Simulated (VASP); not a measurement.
Runs of VASP 6.6.1 on InSb. The structure is that of space group F-43m (No. 216), or close to it. The cells are those of the table. 

```tsv
level	cell	k mesh	cutoff (eV)	grid for exact exchange (PRECFOCK)	screening parameter	gap on the mesh (eV)	pressure (GPa)	largest force (eV/Å)
r2SCAN	a = 4.638, b = 4.638, c = 4.650 Å, angles 59.9, 59.9, 59.8°, 2 atoms	6 × 6 × 6	550	-	-	none	0.0	-
HSE06	a = 4.684 Å, angles 59.3°, 2 atoms	4 × 4 × 4	520	Normal	0.2079 1/Å	(a)	-1.2	0.02
r2SCAN	a = 4.684 Å, angles 59.3°, 2 atoms	6 × 6 × 6	550	-	-	none	-0.6	0.01
PBE	a = 4.684 Å, angles 59.3°, 2 atoms	6 × 6 × 6	500	-	-	none	0.8	0.01
HSE06	a = 4.638, b = 4.638, c = 4.650 Å, angles 59.9, 59.9, 59.8°, 2 atoms	4 × 4 × 4	520	Normal	0.2079 1/Å	(b)	-0.6	0.01
```

Alike in all rows: task single point; potentials or basis VASP PAW PBE potentials, release 64 (In_d, Sb); no spin polarisation; smearing fermi-dirac 0.02 eV.

Problem. Fill in the values left out.

Solution. (a) 0.19; (b) 0.30.

Caveats: spin-orbit coupling is left out, which moves the levels of the heavy elements; the PAW data sets were made with another functional, which shifts forces and pressure a little (some runs).

A k mesh can miss the band edges, and the runs leave out spin-orbit coupling on In, Sb.

A gap of «none» marks levels without a gap at the run's occupations.

Wall times with 2 atoms in the input: PBE single point, 30 s; r2SCAN single point (2 runs), 94 s to 2.5 min each; HSE06 single point (2 runs), 9.3 to 21 min each. They ran on one MPI rank of various Intel Xeon processors. Launch command: `mpirun -np 1 vasp_std > vasp.out`. This isn't a like-for-like benchmark. The hosts were shared with other jobs, which can slow a run.
